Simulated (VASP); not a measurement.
# WC (P-6m2) in VASP: single point with PBE

Aim: the single point of WC with PBE.

Program: VASP 6.6.1. These are calculated values, not measurements. Logs are shortened: lines on timing, memory, paths and dates and some standing lists are left out, and cuts for length are marked.

### 1 The cell of the first run

The structure is hexagonal, space group P-6m2 (No. 187). Conventional cell: a = 2.922 Å, b = 2.922 Å, c = 2.847 Å, α = 90.00°, β = 90.00°, γ = 120.00°. W (site symmetry -6m2) has 6 C at 2.21 Å and 8 W at 2.85 to 2.92 Å within 3.0 Å. Within 3.0 Å of C (site symmetry -6m2) lie 6 W at 2.21 Å and 8 C at 2.85 to 2.92 Å.

### 2 Single point, PBE

The input, INCAR:

```
SYSTEM = WC
PREC = Accurate ; ENCUT = 520
EDIFF = 1E-6 ; ISMEAR = 0
SIGMA = 0.1 ; LREAL = .FALSE.
LASPH = .TRUE. ; NELM = 80
ALGO = Normal ; ISIF = 2
LWAVE = .FALSE. ; LCHARG = .TRUE.
GGA = PE ; LELF = .TRUE.
LVHAR = .TRUE. ; ISYM = 0
NBANDS = 16
```

The input, KPOINTS:

```
regular mesh
0
G
  12 12 14
  0 0 0
```

The input, POSCAR:

```
WC
1.0
    2.8470769657      0.0000000000      0.0000000000
    0.0000000000      2.9217712149      0.0000000000
    0.0000000000     -1.4608856074      2.5303280961
W C
1 1
Direct
    0.0000000000      0.0000000000      0.0000000000
    0.5000000000      0.3333333333      0.6666666667
```

Potentials or basis: VASP PAW PBE potentials, release 64 (W_sv, C).

On the command line:

```console
> cat potpaw_PBE.64/W_sv/POTCAR potpaw_PBE.64/C/POTCAR > POTCAR
> mpirun -np 1 vasp_std > vasp.out
```

OUTCAR:

```text
SYSTEM = WC
   PREC = Accurate
   ENCUT = 520
   EDIFF = 1E-6
   ISMEAR = 0
   LREAL = .FALSE.
   LASPH = .TRUE.
   NELM = 80
   ISIF = 2
   GGA = PE
   ISYM = 0

 ion  position               nearest neighbor table
   1  0.000  0.000  0.000-   2 2.21   2 2.21   2 2.21   2 2.21   2 2.21   2 2.21
   2  0.500  0.333  0.667-   1 2.21   1 2.21   1 2.21   1 2.21   1 2.21   1 2.21

IMPORTANT INFORMATION: All symmetrisations will be switched off!
NOSYMM: (Re-)initialisation of all symmetry stuff for point group C_1.

----------------------------------------------------------------------------------------

                                     Primitive cell

  volume of cell :      21.0486

  direct lattice vectors                    reciprocal lattice vectors
     2.847076966  0.000000000  0.000000000     0.351237431  0.000000000  0.000000000
     0.000000000  2.921771215  0.000000000     0.000000000  0.342258146  0.197602833
     0.000000000 -1.460885607  2.530328096     0.000000000  0.000000000  0.395205666

  length of vectors
     2.847076966  2.921771215  2.921771215     0.351237431  0.395205666  0.395205666

  position of ions in fractional coordinates (direct lattice)
     0.000000000  0.000000000  0.000000000
     0.500000000  0.333333333  0.666666667

  ion indices of the primitive-cell ions
   primitive index   ion index
                 1           1
                 2           2

----------------------------------------------------------------------------------------

 KPOINTS: regular mesh

Automatic generation of k-mesh.
 Grid dimensions read from file:
 generate k-points for:   12   12   14

 Generating k-lattice:

  Cartesian coordinates                     Fractional coordinates (reciprocal lattice)
     0.029269786  0.000000000  0.000000000     0.083333333  0.000000000  0.000000000
     0.000000000  0.028521512  0.016466903     0.000000000  0.083333333  0.000000000
     0.000000000  0.000000000  0.028228976     0.000000000  0.000000000  0.071428571

  Length of vectors
     0.029269786  0.032933805  0.028228976

  Shift w.r.t. Gamma in fractional coordinates (k-lattice)
     0.000000000  0.000000000  0.000000000

 -----------------------------------------------------------------------------
|                                                                             |
|           W    W    AA    RRRRR   N    N  II  N    N   GGGG   !!!           |
|           W    W   A  A   R    R  NN   N  II  NN   N  G    G  !!!           |
|           W    W  A    A  R    R  N N  N  II  N N  N  G       !!!           |
|           W WW W  AAAAAA  RRRRR   N  N N  II  N  N N  G  GGG   !            |
|           WW  WW  A    A  R   R   N   NN  II  N   NN  G    G                |
|           W    W  A    A  R    R  N    N  II  N    N   GGGG   !!!           |
|                                                                             |
|     Your reciprocal lattice and k-lattice belong to different lattice       |
|     classes:                                                                |
|                                                                             |
|        The reciprocal lattice is hexagonal,                                 |
|        whereas your k-lattice is simple monoclinic.                         |
|                                                                             |
|     Results are often still useful ...                                      |
|                                                                             |
 -----------------------------------------------------------------------------

 WARNING: IBZKPT: internal override: KBLOWUP is changed to .FALSE.
      ... skipping the blow-up phase ...

 Subroutine IBZKPT returns following result:
 ===========================================

 Found   1012 irreducible k-points:

 Following reciprocal coordinates:
            Coordinates               Weight
  0.000000  0.000000  0.000000      1.000000
  0.083333  0.000000  0.000000      2.000000
  0.166667  0.000000  0.000000      2.000000
  0.250000  0.000000  0.000000      2.000000
  0.333333  0.000000  0.000000      2.000000
  0.416667  0.000000  0.000000      2.000000
[... 16 lines left out ...]
  0.250000  0.166667  0.000000      2.000000
  0.333333  0.166667  0.000000      2.000000
 [... further k-points ...]
   k-points           NKPTS =   1012   k-points in BZ     NKDIM =   1012   number of bands    NBANDS=     16
   number of dos      NEDOS =    301   number of ions     NIONS =      2
   total plane-waves  NPLWV =  13824
   dimension x,y,z NGX =    24 NGY =   24 NGZ =   24
   dimension x,y,z NGXF=    48 NGYF=   48 NGZF=   48
   ions per type =               1   1
   NGX,Y,Z   is equivalent  to a cutoff of  14.01, 13.66, 13.66 a.u.
   NGXF,Y,Z  is equivalent  to a cutoff of  28.03, 27.31, 27.31 a.u.
 SYSTEM =  WC
   PREC   = accura    normal or accurate (medium, high low for compatibility)
   ISTART =      0    job   : 0-new  1-cont  2-samecut
   ICHARG =      2    charge: 1-file 2-atom 10-const
   ISPIN  =      1    spin polarized calculation?
   LNONCOLLINEAR =      F non collinear calculations
   LSORBIT =      F    spin-orbit coupling
   LASPH  =      T    aspherical Exc in radial PAW
   ENCUT  =  520.0 eV  38.22 Ry    6.18 a.u.   5.29  5.43  5.43*2*pi/ulx,y,z
   NELM   =     80;   NELMIN=  2; NELMDL= -5     # of ELM steps
   EDIFF  = 0.1E-05   stopping-criterion for ELM
   LREAL  =      F    real-space projection
   EDIFFG = 0.1E-04   stopping-criterion for IOM
   NSW    =      0    number of steps for IOM
   IBRION =     -1    ionic relax: 0-MD 1-quasi-New 2-CG
   NFREE  =      0    steps in history (QN), initial steepest desc. (CG)
   ISIF   =      2    stress and relaxation
   ISYM   =      0    0-nonsym 1-usesym 2-fastsym
   POTIM  = 0.5000    time-step for ionic-motion
   TEBEG  =    0.0;   TEEND  =   0.0 temperature during run
   PSTRESS=    0.0 pullay stress
   NELECT =      18.0000    total number of electrons
   NUPDOWN=      -1.0000    fix difference up-down
   EMIN   =  10.00;   EMAX   =-10.00  energy-range for DOS
   EFERMI =   0.00;   METHOD = LEGACY
   ISMEAR =     0;   SIGMA  =   0.10  broadening in eV -4-tet -1-fermi 0-gaus
   EFERMI_NEDOS =   21; number of points for ismear=-14 and -15
   IALGO  =     38    algorithm
   IMIX   =      4    mixing-type and parameters
     AMIX     =   0.40;   BMIX     =  1.00
     AMIX_MAG =   1.60;   BMIX_MAG =  1.00
  volume/ion in A,a.u.               =      10.52        71.02
  Fermi-wavevector in a.u.,A,eV,Ry     =   1.553907  2.936458 32.852978  2.414626
  Thomas-Fermi vector in A             =   2.658070
   LORBIT       =      0    0 simple, 1 ext, 2 COOP (PROOUT), +10 PAW based schemes
   GGA     = PE    functional components
   LHFCALC =     F    Hartree Fock is set to
   AEXX    =    0.0000 exact exchange contribution
   IVDW    =     0    specifies the selected vdW correction
   LEPSILON=     F    determine dielectric tensor
   LRPA    =     F    only Hartree local field effects (RPA)
 non-spin polarized calculation
 Gauss-broadening in eV      SIGMA  =   0.10
  energy-cutoff  :      520.00
  volume of cell :       21.05
 maximum number of plane-waves:       587
 NGX is ok and might be reduce to    24

 number of electron      18.0000000 magnetization

 Free energy of the ion-electron system (eV)
  ---------------------------------------------------
  ext. energy  EPLUGINS =         0.00000000
  ---------------------------------------------------
  free energy    TOTEN  =       -22.45046194 eV

  energy without entropy =      -22.44916695  energy(sigma->0) =      -22.44981444

 E-fermi :  10.8554     XC(G=0): -13.7211

 val. band max:       10.8489913006   @ k =  -0.3333   0.0833   0.0000
 cond. band min:      10.9004161579   @ k =   0.4167   0.0833   0.0714
 fundamental gap:      0.0514248573
 Fermi energy:        10.8554074093

 k-point     1 :       0.0000    0.0000    0.0000
  band No.  band energies     occupation
      1     -63.1590      2.00000
      2     -27.1348      2.00000
      3     -27.0453      2.00000
      4     -27.0448      2.00000
      5      -3.4653      2.00000
      6       6.6464      2.00000
[... 8 lines left out ...]
     15      25.0916      0.00000
     16      27.4742      0.00000

 k-point     2 :       0.0833    0.0000    0.0000
  band No.  band energies     occupation
      1     -63.1564      2.00000
      2     -27.1849      2.00000
      3     -27.0410      2.00000
      4     -27.0405      2.00000
      5      -3.2984      2.00000
      6       6.5563      2.00000
[... 8 lines left out ...]
     15      25.4800      0.00000
     16      27.5194      0.00000

 k-point     3 :       0.1667    0.0000    0.0000
  band No.  band energies     occupation
      1     -63.1494      2.00000
      2     -27.3196      2.00000
      3     -27.0292      2.00000
      4     -27.0287      2.00000
      5      -2.8178      2.00000
      6       6.1548      2.00000
[... 8 lines left out ...]
     15      26.4201      0.00000
     16      27.9962      0.00000

 k-point     4 :       0.2500    0.0000    0.0000
  band No.  band energies     occupation
      1     -63.1397      2.00000
      2     -27.4994      2.00000
      3     -27.0131      2.00000
      4     -27.0126      2.00000
      5      -2.0761      2.00000
      6       5.3158      2.00000
[... 8 lines left out ...]
     15      26.7649      0.00000
     16      29.2724      0.00000
[... 324 lines left out ...]
 k-point    22 :       0.1667    0.1667    0.0000
  band No.  band energies     occupation
      1     -63.1359      2.00000
      2     -27.2922      2.00000
      3     -27.2240      2.00000
      4     -27.0738      2.00000
      5      -2.2090      2.00000
      6       6.3252      2.00000
[... 8 lines left out ...]
     15      24.2912      0.00000
     16      28.8311      0.00000

 k-point    23 :       0.2500    0.1667    0.0000
  band No.  band energies     occupation
      1     -63.1263      2.00000
      2     -27.4669      2.00000
      3     -27.2064      2.00000
      4     -27.0570      2.00000
      5      -1.5724      2.00000
      6       5.5415      2.00000
[... 8 lines left out ...]
     15      24.7481      0.00000
     16      29.4309      0.00000

 k-point    24 :       0.3333    0.1667    0.0000
  band No.  band energies     occupation
      1     -63.1167      2.00000
      2     -27.6382      2.00000
      3     -27.1877      2.00000
      4     -27.0401      2.00000
      5      -0.8151      2.00000
      6       4.4999      2.00000
[... 8 lines left out ...]
     15      25.4535      0.00000
     16      28.2955      0.00000

 [... further k-points ...]

------------------------ aborting loop because EDIFF is reached ----------------------------------------

  FORCE on cell =-STRESS in cart. coord.  units (eV):
  Direction    XX          YY          ZZ          XY          YZ          ZX
  --------------------------------------------------------------------------------------
  -------------------------------------------------------------------------------------
  Total        0.1698564      0.1390711      0.1322298     -0.0000000      0.0077847      0.0000000
  in kB       12.9291556     10.5858341     10.0650915     -0.0000028      0.5925602      0.0000015
  external PRESSURE =      11.1933604 kB  Pullay stress =       0.0000000 kB

 VOLUME and BASIS-vectors are now :
 -----------------------------------------------------------------------------
  energy-cutoff  :      520.00
  volume of cell :       21.05
      direct lattice vectors                 reciprocal lattice vectors
     2.847076966  0.000000000  0.000000000     0.351237431  0.000000000  0.000000000
     0.000000000  2.921771215  0.000000000     0.000000000  0.342258146  0.197602833
     0.000000000 -1.460885607  2.530328096     0.000000000  0.000000000  0.395205666

 POSITION                                       TOTAL-FORCE (eV/Angst)
 -----------------------------------------------------------------------------------
      0.00000      0.00000      0.00000         0.000000      0.000473      0.002396
      1.42354     -0.00000      1.68689        -0.000000     -0.000473     -0.002396
 -----------------------------------------------------------------------------------
    total drift:                               -0.000000      0.000001     -0.000001

  FREE ENERGIE OF THE ION-ELECTRON SYSTEM (eV)
  ---------------------------------------------------
  free  energy   TOTEN  =       -22.4504619365 eV

  energy  without entropy=      -22.4491669455  energy(sigma->0) =      -22.44981444
```

It took 11 min on 1 thread of Intel Xeon 8259CL, shared host; peak memory 0.4 GiB.

What came out:

```
Free energy            : -22.4505 eV
Pressure               : 1.1 GPa
Band gap on the k mesh : zero (bands 9 and 10 overlap by 1.26 eV)
```

Forces in eV/Å, atoms in the order of the input:
```
W    0.000  0.000  0.002
C    0.000  0.000 -0.002
```

Stress tensor (GPa, compression positive):
```
1.29 0.00 0.00
0.00 1.06 0.06
0.00 0.06 1.01
```

Caveat: spin-orbit coupling is left out, which moves the levels of the heavy elements.

The gap in the log of VASP goes by the Fermi energy; the results here count the filled bands.